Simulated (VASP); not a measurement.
# ZnS (P6_3mc) in VASP: relaxation of cell and atoms with LDA

Aim: the relaxation of cell and atoms of ZnS with LDA.

All numbers are computed with VASP 6.6.1; they aren't measurements. Logs are shortened: lines on timing, memory, paths and dates and some standing lists are left out, and cuts for length are marked.

**1. The cell of the first run**

Symmetry: P6_3mc, No. 186, hexagonal system. The conventional cell has a = 3.811 Å, b = 3.811 Å, c = 6.234 Å, α = 90.00°, β = 90.00°, γ = 120.00°. Within 3.1 Å of Zn (site symmetry 3m) lie 4 S at 2.31 to 2.40 Å. S (site symmetry 3m) has 4 Zn at 2.31 to 2.40 Å within 3.1 Å.

**2. Relaxation of cell and atoms, LDA**

File INCAR:

```
SYSTEM = ZnS
  ALGO = Normal
  EDIFF = 1E-7
  EDIFFG = -0.03
  ENCUT = 500
  GGA_COMPAT = .False.
  IBRION = 2
  ISIF = 3
  ISMEAR = 0
  LASPH = .True.
  LCHARG = .False.
  LREAL = .False.
  LWAVE = .False.
  NELM = 120
  NELMIN = 4
  NSW = 80
  PREC = Accurate
  SIGMA = 0.01
```

File KPOINTS:

```
k-points
0
Gamma
  4 4 2
  0 0 0
```

File POSCAR:

```
ZnS
1.0
    3.8110000000      0.0000000000      0.0000000000
   -1.9055000000      3.3004228138      0.0000000000
    0.0000000000      0.0000000000      6.2340000000
Zn S
2 2
Direct
    0.3333333333      0.6666666667      0.0000000000
    0.6666666667      0.3333333333      0.5000000000
    0.3333333333      0.6666666667      0.3850000000
    0.6666666667      0.3333333333      0.8850000000
```

Potentials or basis: VASP PAW LDA potentials, release 64 (Zn, S).

On the command line:

```
$ cat potpaw_LDA.64/Zn/POTCAR potpaw_LDA.64/S/POTCAR > POTCAR
$ mpirun -np 1 vasp_std > vasp.out
```

OUTCAR:

```text
SYSTEM = ZnS
   EDIFF = 1E-7
   EDIFFG = -0.03
   ENCUT = 500
   IBRION = 2
   ISIF = 3
   ISMEAR = 0
   LASPH = .True.
   LREAL = .False.
   NELM = 120
   NELMIN = 4
   NSW = 80
   PREC = Accurate

 ion  position               nearest neighbor table
   1  0.333  0.667  0.000-   4 2.31   4 2.31   4 2.31   3 2.40
   2  0.667  0.333  0.500-   3 2.31   3 2.31   3 2.31   4 2.40
   3  0.333  0.667  0.385-   2 2.31   2 2.31   2 2.31   1 2.40
   4  0.667  0.333  0.885-   1 2.31   1 2.31   1 2.31   2 2.40

  LATTYP: Found a hexagonal cell.
 ALAT       =     3.8110000000
 C/A-ratio  =     1.6357911309

  Lattice vectors:

 A1 = (   3.8110000000,   0.0000000000,   0.0000000000)
 A2 = (  -1.9055000000,   3.3004228138,   0.0000000000)
 A3 = (   0.0000000000,   0.0000000000,   6.2340000000)

Analysis of symmetry for initial positions (statically):
=====================================================================
 Subroutine PRICEL returns:
 Original cell was already a primitive cell.

 Routine SETGRP: Setting up the symmetry group for a
 hexagonal supercell.

 Subroutine GETGRP returns: Found 12 space group operations
 (whereof  6 operations were pure point group operations)
 out of a pool of 24 trial point group operations.

The static configuration has the point symmetry C_3v.
 The point group associated with its full space group is C_6v.

Analysis of symmetry for dynamics (positions and initial velocities):
=====================================================================
 Subroutine PRICEL returns:
 Original cell was already a primitive cell.

 Routine SETGRP: Setting up the symmetry group for a
 hexagonal supercell.

 Subroutine GETGRP returns: Found 12 space group operations
 (whereof  6 operations were pure point group operations)
 out of a pool of 24 trial point group operations.

The dynamic configuration has the point symmetry C_3v.
 The point group associated with its full space group is C_6v.

 Subroutine INISYM returns: Found 12 space group operations
 (whereof  6 operations are pure point group operations),
 and found     1 'primitive' translations

----------------------------------------------------------------------------------------

                                     Primitive cell

  volume of cell :      78.4107

  direct lattice vectors                    reciprocal lattice vectors
     3.811000000  0.000000000  0.000000000     0.262398321  0.151495741  0.000000000
    -1.905500000  3.300422814  0.000000000     0.000000000  0.302991482  0.000000000
     0.000000000  0.000000000  6.234000000     0.000000000  0.000000000  0.160410651

  length of vectors
     3.811000000  3.811000000  6.234000000     0.302991482  0.302991482  0.160410651

  position of ions in fractional coordinates (direct lattice)
     0.333333333  0.666666667  0.000000000
     0.666666667  0.333333333  0.500000000
     0.333333333  0.666666667  0.385000000
     0.666666667  0.333333333  0.885000000

  ion indices of the primitive-cell ions
   primitive index   ion index
                 1           1
                 2           2
                 3           3
                 4           4

----------------------------------------------------------------------------------------

 KPOINTS: k-points

Automatic generation of k-mesh.
 Grid dimensions read from file:
 generate k-points for:    4    4    2

 Generating k-lattice:

  Cartesian coordinates                     Fractional coordinates (reciprocal lattice)
     0.065599580  0.037873935  0.000000000     0.250000000  0.000000000  0.000000000
     0.000000000  0.075747871  0.000000000     0.000000000  0.250000000  0.000000000
     0.000000000  0.000000000  0.080205326     0.000000000  0.000000000  0.500000000

  Length of vectors
     0.075747871  0.075747871  0.080205326

  Shift w.r.t. Gamma in fractional coordinates (k-lattice)
     0.000000000  0.000000000  0.000000000

 Subroutine IBZKPT returns following result:
 ===========================================

 Found      8 irreducible k-points:

 Following reciprocal coordinates:
            Coordinates               Weight
  0.000000  0.000000  0.000000      1.000000
  0.250000  0.000000  0.000000      6.000000
  0.500000  0.000000  0.000000      3.000000
  0.250000  0.250000  0.000000      6.000000
  0.000000  0.000000  0.500000      1.000000
  0.250000  0.000000  0.500000      6.000000
  0.500000  0.000000  0.500000      3.000000
  0.250000  0.250000  0.500000      6.000000
   k-points           NKPTS =      8   k-points in BZ     NKDIM =      8   number of bands    NBANDS=     22
   number of dos      NEDOS =    301   number of ions     NIONS =      4
   total plane-waves  NPLWV =  37632
   dimension x,y,z NGX =    28 NGY =   28 NGZ =   48
   dimension x,y,z NGXF=    56 NGYF=   56 NGZF=   96
   ions per type =               2   2
   NGX,Y,Z   is equivalent  to a cutoff of  12.21, 12.21, 12.80 a.u.
   NGXF,Y,Z  is equivalent  to a cutoff of  24.43, 24.43, 25.60 a.u.
 SYSTEM =  ZnS
   PREC   = accura    normal or accurate (medium, high low for compatibility)
   ISTART =      0    job   : 0-new  1-cont  2-samecut
   ICHARG =      2    charge: 1-file 2-atom 10-const
   ISPIN  =      1    spin polarized calculation?
   LNONCOLLINEAR =      F non collinear calculations
   LSORBIT =      F    spin-orbit coupling
   LASPH  =      T    aspherical Exc in radial PAW
   ENCUT  =  500.0 eV  36.75 Ry    6.06 a.u.   6.95  6.95 11.37*2*pi/ulx,y,z
   NELM   =    120;   NELMIN=  4; NELMDL= -5     # of ELM steps
   EDIFF  = 0.1E-06   stopping-criterion for ELM
   LREAL  =      F    real-space projection
   EDIFFG = -.3E-01   stopping-criterion for IOM
   NSW    =     80    number of steps for IOM
   IBRION =      2    ionic relax: 0-MD 1-quasi-New 2-CG
   NFREE  =      1    steps in history (QN), initial steepest desc. (CG)
   ISIF   =      3    stress and relaxation
   ISYM   =      2    0-nonsym 1-usesym 2-fastsym
   POTIM  = 0.5000    time-step for ionic-motion
   TEBEG  =    0.0;   TEEND  =   0.0 temperature during run
   PSTRESS=    0.0 pullay stress
   NELECT =      36.0000    total number of electrons
   NUPDOWN=      -1.0000    fix difference up-down
   EMIN   =  10.00;   EMAX   =-10.00  energy-range for DOS
   EFERMI =   0.00;   METHOD = LEGACY
   ISMEAR =     0;   SIGMA  =   0.01  broadening in eV -4-tet -1-fermi 0-gaus
   EFERMI_NEDOS =   21; number of points for ismear=-14 and -15
   IALGO  =     38    algorithm
   IMIX   =      4    mixing-type and parameters
     AMIX     =   0.40;   BMIX     =  1.00
     AMIX_MAG =   1.60;   BMIX_MAG =  1.00
  volume/ion in A,a.u.               =      19.60       132.29
  Fermi-wavevector in a.u.,A,eV,Ry     =   1.262943  2.386617 21.701647  1.595026
  Thomas-Fermi vector in A             =   2.396326
   LORBIT       =      0    0 simple, 1 ext, 2 COOP (PROOUT), +10 PAW based schemes
   GGA     = CA    functional components
   LHFCALC =     F    Hartree Fock is set to
   AEXX    =    0.0000 exact exchange contribution
   IVDW    =     0    specifies the selected vdW correction
   LEPSILON=     F    determine dielectric tensor
   LRPA    =     F    only Hartree local field effects (RPA)
 conjugate gradient relaxation of ions
 non-spin polarized calculation
 Gauss-broadening in eV      SIGMA  =   0.01
  energy-cutoff  :      500.00
  volume of cell :       78.41
 maximum number of plane-waves:      2012
 NGX is ok and might be reduce to    28

--------------------------------------- Ionic step        1  -------------------------------------------

 number of electron      35.9999977 magnetization

 Free energy of the ion-electron system (eV)
  ---------------------------------------------------
  ext. energy  EPLUGINS =         0.00000000
  ---------------------------------------------------
  free energy    TOTEN  =       -16.27972304 eV

  energy without entropy =      -16.27972304  energy(sigma->0) =      -16.27972304

------------------------ aborting loop because EDIFF is reached ----------------------------------------

  FORCE on cell =-STRESS in cart. coord.  units (eV):
  Direction    XX          YY          ZZ          XY          YZ          ZX
  --------------------------------------------------------------------------------------
  -------------------------------------------------------------------------------------
  Total       -1.4161176     -1.4161176     -2.3915181      0.0000000      0.0000000     -0.0000000
  in kB      -28.9357386    -28.9357386    -48.8662403      0.0000000      0.0000000     -0.0000000
  external PRESSURE =     -35.5792391 kB  Pullay stress =       0.0000000 kB

 VOLUME and BASIS-vectors are now :
 -----------------------------------------------------------------------------
  energy-cutoff  :      500.00
  volume of cell :       78.41
      direct lattice vectors                 reciprocal lattice vectors
     3.811000000  0.000000000  0.000000000     0.262398321  0.151495741  0.000000000
    -1.905500000  3.300422814  0.000000000     0.000000000  0.302991482  0.000000000
     0.000000000  0.000000000  6.234000000     0.000000000  0.000000000  0.160410651
[... 267 lines left out ...]
 POSITION                                       TOTAL-FORCE (eV/Angst)
 -----------------------------------------------------------------------------------
     -0.00000      2.16837      0.03146         0.000000     -0.000000      0.010265
      1.87786      1.08418      3.10075        -0.000000      0.000000      0.010265
     -0.00000      2.16837      2.33189         0.000000      0.000000     -0.010265
      1.87786      1.08418      5.40117        -0.000000      0.000000     -0.010265
 -----------------------------------------------------------------------------------
    total drift:                               -0.000001     -0.000001      0.000754

  FREE ENERGIE OF THE ION-ELECTRON SYSTEM (eV)
  ---------------------------------------------------
  free  energy   TOTEN  =       -16.3461841332 eV

  energy  without entropy=      -16.3461841332  energy(sigma->0) =      -16.34618413

--------------------------------------- Ionic step        9  -------------------------------------------

 number of electron      36.0000012 magnetization

 Free energy of the ion-electron system (eV)
  ---------------------------------------------------
  ext. energy  EPLUGINS =         0.00000000
  ---------------------------------------------------
  free energy    TOTEN  =       -16.34639591 eV

  energy without entropy =      -16.34639591  energy(sigma->0) =      -16.34639591

 E-fermi :   2.6078     XC(G=0): -10.2917

 val. band max:        2.5136932868   @ k =   0.0000   0.0000   0.0000
 cond. band min:       4.7262308155   @ k =   0.0000   0.0000   0.0000
 fundamental gap:      2.2125375286
 Fermi energy:         2.6078306736

 k-point     1 :       0.0000    0.0000    0.0000
  band No.  band energies     occupation
      1     -11.0368      2.00000
      2      -9.9674      2.00000
      3      -4.2507      2.00000
      4      -4.2298      2.00000
      5      -4.2298      2.00000
      6      -4.1409      2.00000
[... 14 lines left out ...]
     21       8.6201      0.00000
     22       8.6201      0.00000
[... 195 lines left out ...]
 POSITION                                       TOTAL-FORCE (eV/Angst)
 -----------------------------------------------------------------------------------
     -0.00000      2.16220      0.03344         0.000000      0.000000      0.006128
      1.87252      1.08110      3.10251         0.000000      0.000000      0.006128
     -0.00000      2.16220      2.32974         0.000000      0.000000     -0.006128
      1.87252      1.08110      5.39880        -0.000000     -0.000000     -0.006128
 -----------------------------------------------------------------------------------
    total drift:                               -0.000001     -0.000001     -0.000304

  FREE ENERGIE OF THE ION-ELECTRON SYSTEM (eV)
  ---------------------------------------------------
  free  energy   TOTEN  =       -16.3463959063 eV

  energy  without entropy=      -16.3463959063  energy(sigma->0) =      -16.34639591

 reached required accuracy - stopping structural energy minimisation
```

Run time: 66 s. Hardware: 1 thread of Intel Xeon 8481C, shared host; peak memory 0.16 GiB.

What came out:

```
Free energy                           : -16.3464 eV
Relaxed volume                        : 18.64 Å³/atom
Relaxed cell                          : a = 3.745 Å, b = 3.745 Å, c = 6.138 Å, α = 90.00°, β = 90.00°, γ = 120.00°
Space group after relaxing (to 0.1 Å) : P6_3mc (No. 186)
Energy gained by relaxing             : 16.7 meV/atom
Ionic steps                           : 9
Pressure after relaxing               : 0.2 GPa
Largest force after relaxing          : 0.006 eV/Å
Band gap on the k mesh                : 2.21 eV
```

Forces on the atoms (eV/Å):
```
Zn   0.000  0.000  0.006
Zn   0.000  0.000  0.006
S    0.000  0.000 -0.006
S    0.000  0.000 -0.006
```

Stress tensor (GPa, compression positive):
```
0.24 0.00 0.00
0.00 0.24 0.00
0.00 0.00 0.07
```

The path:
```tsv
step	energy change (eV)	largest force (eV/Å)	pressure (GPa)	volume (Å³)
1	0.0000	0.3134	-3.56	78.41
2	-0.0560	0.1403	1.38	73.57
3	-0.0589	0.1842	0.42	74.39
4	-0.0636	0.0513	0.11	74.62
5	-0.0638	0.0192	0.08	74.67
6	-0.0660	0.0144	-0.16	74.86
7	-0.0664	0.0094	-0.35	75.01
8	-0.0665	0.0103	-0.34	74.99
9	-0.0667	0.0061	0.18	74.56
```

Final structure:
```
Zn S
1.0
     3.74503    0.00000    0.00000
    -1.87252    3.24329    0.00000
     0.00000    0.00000    6.13813
Zn S
2 2
Direct
  0.33333 0.66667 0.00545
  0.66667 0.33333 0.50545
  0.33333 0.66667 0.37955
  0.66667 0.33333 0.87955
```

Caveat: the k points lie up to 0.51 Å⁻¹ apart in the final cell. LDA usually gives volumes a few per cent too small.
